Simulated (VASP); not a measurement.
# Sn (Fd-3m) in VASP: single point with PBEsol

Aim: the single point of Sn with PBEsol.

Everything below comes from runs of VASP 6.6.1. Logs are shortened: lines on timing, memory, paths and dates and some standing lists are left out, and cuts for length are marked.

## 1. The cell of the first run

Symmetry: Fd-3m, No. 227, cubic system. Conventional cell: a = 6.540 Å, b = 6.540 Å, c = 6.540 Å, α = 90.00°, β = 90.00°, γ = 90.00°. Within 3.7 Å of Sn (site symmetry -43m) lie 4 Sn at 2.83 Å.

This isn't the form of Sn at room conditions, which is tetragonal (white tin).

## 2. Single point, PBEsol, non-collinear spin, zero start, spin-orbit coupling

File INCAR:

```
PREC = Accurate ; ENCUT = 520
EDIFF = 1E-6 ; ISMEAR = 0
SIGMA = 0.1 ; LREAL = F
LASPH = T ; NELM = 150
ALGO = Fast ; ISIF = 2
LWAVE = F ; LCHARG = F
LNONCOLLINEAR = T ; MAGMOM = 0 0 0 0 0 0
LORBIT = 11 ; LSORBIT = T
GGA_COMPAT = F ; LORBMOM = T
GGA = PS ; NBANDS = 40
```

File KPOINTS:

```
Automatic mesh
0
Gamma
  12 12 12
```

File POSCAR:

```
Sn
1.0
    0.0000000000      3.2701710824      3.2701710824
    3.2701710824      0.0000000000      3.2701710824
    3.2701710824      3.2701710824      0.0000000000
Sn
2
Direct
    0.0000000000      0.0000000000      0.0000000000
    0.2500000000      0.2500000000      0.2500000000
```

Potentials or basis: VASP PAW PBE potentials, release 64 (Sn_d).

Started as:

```
$ cat potpaw_PBE.64/Sn_d/POTCAR > POTCAR
$ mpirun -np 1 vasp_ncl > vasp.out
```

OUTCAR:

```text
PREC = Accurate
   ENCUT = 520
   EDIFF = 1E-6
   ISMEAR = 0
   LREAL = F
   LASPH = T
   NELM = 150
   ISIF = 2
   LNONCOLLINEAR = T
   LORBIT = 11
   LSORBIT = T
   GGA = PS

 ion  position               nearest neighbor table
   1  0.000  0.000  0.000-   2 2.83   2 2.83   2 2.83   2 2.83
   2  0.250  0.250  0.250-   1 2.83   1 2.83   1 2.83   1 2.83

  LATTYP: Found a face centered cubic cell.
 ALAT       =     6.5403421648

  Lattice vectors:

 A1 = (   0.0000000000,   3.2701710824,   3.2701710824)
 A2 = (   3.2701710824,   0.0000000000,   3.2701710824)
 A3 = (   3.2701710824,   3.2701710824,   0.0000000000)

Analysis of symmetry for initial positions (statically):
=====================================================================
 Subroutine PRICEL returns:
 Original cell was already a primitive cell.

 Routine SETGRP: Setting up the symmetry group for a
 face centered cubic supercell.

 Subroutine GETGRP returns: Found 48 space group operations
 (whereof 24 operations were pure point group operations)
 out of a pool of 48 trial point group operations.

The static configuration has the point symmetry T_d .
 The point group associated with its full space group is O_h .

Analysis of symmetry for dynamics (positions and initial velocities):
=====================================================================
 Subroutine PRICEL returns:
 Original cell was already a primitive cell.

 Routine SETGRP: Setting up the symmetry group for a
 face centered cubic supercell.

 Subroutine GETGRP returns: Found 48 space group operations
 (whereof 24 operations were pure point group operations)
 out of a pool of 48 trial point group operations.

The dynamic configuration has the point symmetry T_d .
 The point group associated with its full space group is O_h .

Analysis of structural, dynamic, and magnetic symmetry:
=====================================================================
 Subroutine PRICEL returns:
 Original cell was already a primitive cell.

 Routine SETGRP: Setting up the symmetry group for a
 face centered cubic supercell.

 Subroutine GETGRP returns: Found 48 space group operations
 (whereof 24 operations were pure point group operations)
 out of a pool of 48 trial point group operations.

The overall configuration has the point symmetry T_d .
 The point group associated with its full space group is O_h .

 Subroutine INISYM returns: Found 48 space group operations
 (whereof 24 operations are pure point group operations),
 and found     1 'primitive' translations

----------------------------------------------------------------------------------------

                                     Primitive cell

  volume of cell :      69.9425

  direct lattice vectors                    reciprocal lattice vectors
     0.000000000  3.270171082  3.270171082    -0.152897199  0.152897199  0.152897199
     3.270171082  0.000000000  3.270171082     0.152897199 -0.152897199  0.152897199
     3.270171082  3.270171082  0.000000000     0.152897199  0.152897199 -0.152897199

  length of vectors
     4.624720296  4.624720296  4.624720296     0.264825718  0.264825718  0.264825718

  position of ions in fractional coordinates (direct lattice)
     0.000000000  0.000000000  0.000000000
     0.250000000  0.250000000  0.250000000

  ion indices of the primitive-cell ions
   primitive index   ion index
                 1           1
                 2           2

----------------------------------------------------------------------------------------

 KPOINTS: Automatic mesh

Automatic generation of k-mesh.
 Grid dimensions read from file:
 generate k-points for:   12   12   12

 Generating k-lattice:

  Cartesian coordinates                     Fractional coordinates (reciprocal lattice)
    -0.012741433  0.012741433  0.012741433     0.083333333  0.000000000  0.000000000
     0.012741433 -0.012741433  0.012741433     0.000000000  0.083333333  0.000000000
     0.012741433  0.012741433 -0.012741433     0.000000000  0.000000000  0.083333333

  Length of vectors
     0.022068810  0.022068810  0.022068810

  Shift w.r.t. Gamma in fractional coordinates (k-lattice)
     0.000000000  0.000000000  0.000000000

 Subroutine IBZKPT returns following result:
 ===========================================

 Found     72 irreducible k-points:

 Following reciprocal coordinates:
            Coordinates               Weight
  0.000000  0.000000  0.000000      1.000000
  0.083333  0.000000  0.000000      8.000000
  0.166667  0.000000  0.000000      8.000000
  0.250000  0.000000  0.000000      8.000000
  0.333333  0.000000  0.000000      8.000000
  0.416667  0.000000  0.000000      8.000000
[... 16 lines left out ...]
  0.500000  0.166667  0.000000     24.000000
 -0.416667  0.166667  0.000000     24.000000
 [... further k-points ...]
[... 31 lines left out ...]
   EMIN   =  10.00;   EMAX   =-10.00  energy-range for DOS
   EFERMI =   0.00;   METHOD = LEGACY
   ISMEAR =     0;   SIGMA  =   0.10  broadening in eV -4-tet -1-fermi 0-gaus
   EFERMI_NEDOS =   21; number of points for ismear=-14 and -15
   IALGO  =     68    algorithm
   IMIX   =      4    mixing-type and parameters
     AMIX     =   0.40;   BMIX     =  1.00
     AMIX_MAG =   1.60;   BMIX_MAG =  1.00
  volume/ion in A,a.u.               =      34.97       236.00
  Fermi-wavevector in a.u.,A,eV,Ry     =   1.206555  2.280058 19.807013  1.455774
  Thomas-Fermi vector in A             =   2.342219
   LORBIT       =     11    0 simple, 1 ext, 2 COOP (PROOUT), +10 PAW based schemes
   GGA     = PS    functional components
   LHFCALC =     F    Hartree Fock is set to
   AEXX    =    0.0000 exact exchange contribution
   IVDW    =     0    specifies the selected vdW correction
   LEPSILON=     F    determine dielectric tensor
   LRPA    =     F    only Hartree local field effects (RPA)
 RMM-DIIS sequential band-by-band and
 Gauss-broadening in eV      SIGMA  =   0.10
  energy-cutoff  :      520.00
  volume of cell :       69.94
 maximum number of plane-waves:      3800
   NGX = 17   NGY = 17   NGZ = 17

 number of electron      28.0000000 magnetization       0.0000000      0.0000000      0.0000000

 number of electron      27.9999986 magnetization      -0.0000000     -0.0000000      0.0000000

 number of electron      27.9999986 magnetization       0.0000000      0.0000000     -0.0000000

 number of electron      27.9999986 magnetization      -0.0000000     -0.0000000     -0.0000000

 Free energy of the ion-electron system (eV)
  ---------------------------------------------------
  ext. energy  EPLUGINS =         0.00000000
  ---------------------------------------------------
  free energy    TOTEN  =        -8.58051650 eV

  energy without entropy =       -8.57973087  energy(sigma->0) =       -8.58012369

 E-fermi :   5.2508     XC(G=0):  -8.9628

 val. band max:        5.2100137985   @ k =  -0.0833   0.0833   0.0000
 cond. band min:       5.3031396768   @ k =   0.3333   0.0000   0.0000
 fundamental gap:      0.0931258782
 Fermi energy:         5.2508186133

 k-point     1 :       0.0000    0.0000    0.0000
  band No.  band energies     occupation
      1     -16.8021      1.00000
      2     -16.8021      1.00000
      3     -16.8021      1.00000
      4     -16.8021      1.00000
      5     -16.7093      1.00000
      6     -16.7093      1.00000
[... 1021 lines left out ...]
     39      13.0146      0.00000
     40      13.0318      0.00000

 [... further k-points ...]

------------------------ aborting loop because EDIFF is reached ----------------------------------------

  FORCE on cell =-STRESS in cart. coord.  units (eV):
  Direction    XX          YY          ZZ          XY          YZ          ZX
  --------------------------------------------------------------------------------------
  -------------------------------------------------------------------------------------
  Total       -0.0337099     -0.0337099     -0.0337099      0.0000000      0.0000000      0.0000000
  in kB       -0.7721941     -0.7721941     -0.7721941      0.0000000      0.0000000      0.0000000
  external PRESSURE =      -0.7721941 kB  Pullay stress =       0.0000000 kB

 VOLUME and BASIS-vectors are now :
 -----------------------------------------------------------------------------
  energy-cutoff  :      520.00
  volume of cell :       69.94
      direct lattice vectors                 reciprocal lattice vectors
     0.000000000  3.270171082  3.270171082    -0.152897199  0.152897199  0.152897199
     3.270171082  0.000000000  3.270171082     0.152897199 -0.152897199  0.152897199
     3.270171082  3.270171082  0.000000000     0.152897199  0.152897199 -0.152897199

 POSITION                                       TOTAL-FORCE (eV/Angst)
 -----------------------------------------------------------------------------------
      0.00000      0.00000      0.00000        -0.000000     -0.000000     -0.000000
      1.63509      1.63509      1.63509         0.000000      0.000000      0.000000
 -----------------------------------------------------------------------------------
    total drift:                                0.000000      0.000000      0.000000

  FREE ENERGIE OF THE ION-ELECTRON SYSTEM (eV)
  ---------------------------------------------------
  free  energy   TOTEN  =        -8.5805165034 eV

  energy  without entropy=       -8.5797308699  energy(sigma->0) =       -8.58012369

 orbital moment (x)

 # of ion     p       d       tot
 ----------------------------------------
  1         0.000  -0.000   0.000
  2         0.000  -0.000   0.000
 ----------------------------------------
            0.000  -0.000   0.000

 orbital moment (y)

 # of ion     p       d       tot
 ----------------------------------------
  1        -0.000   0.000  -0.000
  2        -0.000   0.000  -0.000
 ----------------------------------------
           -0.000   0.000  -0.000

 orbital moment (z)

 # of ion     p       d       tot
 ----------------------------------------
  1         0.000   0.000   0.000
  2         0.000   0.000   0.000
 ----------------------------------------
            0.000   0.000   0.000

 Spin-Orbit-Coupling matrix elements

 Ion:    1  E_soc:     -0.1157571
 l=   1
     0.0000000    -0.0130442    -0.0130442
    -0.0130442     0.0000000    -0.0130442
    -0.0130442    -0.0130442     0.0000000
 l=   2
     0.0000000    -0.0012423     0.0000000    -0.0012423    -0.0050063
    -0.0012423     0.0000000    -0.0037548    -0.0012423    -0.0012516
     0.0000000    -0.0037548     0.0000000    -0.0037548     0.0000000
    -0.0012423    -0.0012423    -0.0037548     0.0000000    -0.0012516
    -0.0050063    -0.0012516     0.0000000    -0.0012516     0.0000000
 l=   3
     0.0000000     0.0000000     0.0000000     0.0000000     0.0000000     0.0000000     0.0000000
     0.0000000     0.0000000     0.0000000     0.0000000     0.0000000     0.0000000     0.0000000
     0.0000000     0.0000000     0.0000000     0.0000000     0.0000000     0.0000000     0.0000000
     0.0000000     0.0000000     0.0000000     0.0000000     0.0000000     0.0000000     0.0000000
     0.0000000     0.0000000     0.0000000     0.0000000     0.0000000     0.0000000     0.0000000
     0.0000000     0.0000000     0.0000000     0.0000000     0.0000000     0.0000000     0.0000000
     0.0000000     0.0000000     0.0000000     0.0000000     0.0000000     0.0000000     0.0000000

 Ion:    2  E_soc:     -0.1157571
 l=   1
     0.0000000    -0.0130442    -0.0130442
    -0.0130442     0.0000000    -0.0130442
    -0.0130442    -0.0130442     0.0000000
 l=   2
     0.0000000    -0.0012423     0.0000000    -0.0012423    -0.0050063
    -0.0012423     0.0000000    -0.0037548    -0.0012423    -0.0012516
     0.0000000    -0.0037548     0.0000000    -0.0037548     0.0000000
    -0.0012423    -0.0012423    -0.0037548     0.0000000    -0.0012516
    -0.0050063    -0.0012516     0.0000000    -0.0012516     0.0000000
 l=   3
     0.0000000     0.0000000     0.0000000     0.0000000     0.0000000     0.0000000     0.0000000
     0.0000000     0.0000000     0.0000000     0.0000000     0.0000000     0.0000000     0.0000000
     0.0000000     0.0000000     0.0000000     0.0000000     0.0000000     0.0000000     0.0000000
     0.0000000     0.0000000     0.0000000     0.0000000     0.0000000     0.0000000     0.0000000
     0.0000000     0.0000000     0.0000000     0.0000000     0.0000000     0.0000000     0.0000000
     0.0000000     0.0000000     0.0000000     0.0000000     0.0000000     0.0000000     0.0000000
     0.0000000     0.0000000     0.0000000     0.0000000     0.0000000     0.0000000     0.0000000

 total charge

# of ion       s       p       d       tot
------------------------------------------
    1        1.167   1.187   9.968  12.322
    2        1.167   1.187   9.968  12.322
--------------------------------------------------
tot          2.334   2.373  19.936  24.644

 magnetization (x)

# of ion       s       p       d       tot
------------------------------------------
    1        0.000  -0.000   0.000   0.000
    2        0.000  -0.000  -0.000  -0.000
--------------------------------------------------
tot          0.000  -0.000  -0.000   0.000

 magnetization (y)

# of ion       s       p       d       tot
------------------------------------------
    1       -0.000   0.000  -0.000  -0.000
    2       -0.000   0.000  -0.000   0.000
--------------------------------------------------
tot         -0.000   0.000  -0.000   0.000

 magnetization (z)

# of ion       s       p       d       tot
------------------------------------------
    1        0.000   0.000   0.000   0.000
    2        0.000   0.000   0.000   0.000
--------------------------------------------------
tot          0.000   0.000   0.000   0.000
```

Wall time 8.2 min (1 thread of Intel Xeon Platinum 8488C (Sapphire Rapids), shared host); peak memory 0.53 GiB.

Results:

```
Free energy                                           : -8.5805 eV
Pressure                                              : -0.1 GPa
Net moment                                            : 0.00 μB per cell
Valence electrons inside the program's atomic spheres : Sn 12.32
```

Moments on the atoms (μB; x, y, z):
```
Sn  0.00 0.00 0.00
Sn  0.00 0.00 0.00
```

Caveat: the PAW data sets were made with another functional, which shifts forces and pressure a little.
